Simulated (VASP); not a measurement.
Write the native input for VASP 6.6.1 that does the following.

```yaml
Task: single point
Functional: PBEsol
Potentials_or_basis: VASP PAW PBE potentials, release 64 (Mn_pv, Sn_d)
Cutoff: 520 eV
k_mesh: 8 × 8 × 8
Occupations: gaussian, width 0.1 eV
Spin: no spin polarisation
Dipole_correction: no
Further_INCAR_settings: ALGO = Fast; EDIFF = 1e-06; NBANDS = 50
```

The structure of MnSn2 lies in POSCAR:

```
MnSn2
1.0
   -3.3230000000      3.3230000000      2.7125000000
    3.3230000000     -3.3230000000      2.7125000000
    3.3230000000      3.3230000000     -2.7125000000
Mn Sn
2 4
Direct
    0.7500000000      0.7500000000      0.0000000000
    0.2500000000      0.2500000000      0.0000000000
    0.1590000000      0.6590000000      0.8180000000
    0.6590000000      0.8410000000      0.5000000000
    0.8410000000      0.3410000000      0.1820000000
    0.3410000000      0.1590000000      0.5000000000
```

One way to write it, as run:

INCAR

```
PREC = Accurate
ENCUT = 520
EDIFF = 1E-6
ISMEAR = 0
SIGMA = 0.1
LREAL = F
LASPH = T
NELM = 80
ALGO = Fast
ISIF = 2
LWAVE = F
LCHARG = F
GGA = PS
NBANDS = 50
```

KPOINTS

```
Automatic mesh
0
Gamma
  8 8 8
```

Potentials or basis: VASP PAW PBE potentials, release 64 (Mn_pv, Sn_d).

Run with:

```sh
$ cat potpaw_PBE.64/Mn_pv/POTCAR potpaw_PBE.64/Sn_d/POTCAR > POTCAR
$ mpirun -np 1 vasp_std > vasp.out
```

It gave:

| Item | Value |
| --- | --- |
| Pressure | -10.0 GPa |
| Largest force | 0.350 eV/Å |
| Band gap on the k mesh | zero (bands 41 and 42 overlap by 0.52 eV) |

Caveat: the cell stands under tension; the PAW data sets were made with another functional, which shifts forces and pressure a little; spin-orbit coupling is left out, which moves the levels of the heavy elements; the run has no spin polarisation.

It took 3.9 min on 1 thread of AMD EPYC 9R45 96-Core Processor (Zen 5), with other jobs on the host, peak memory 0.39 GiB.
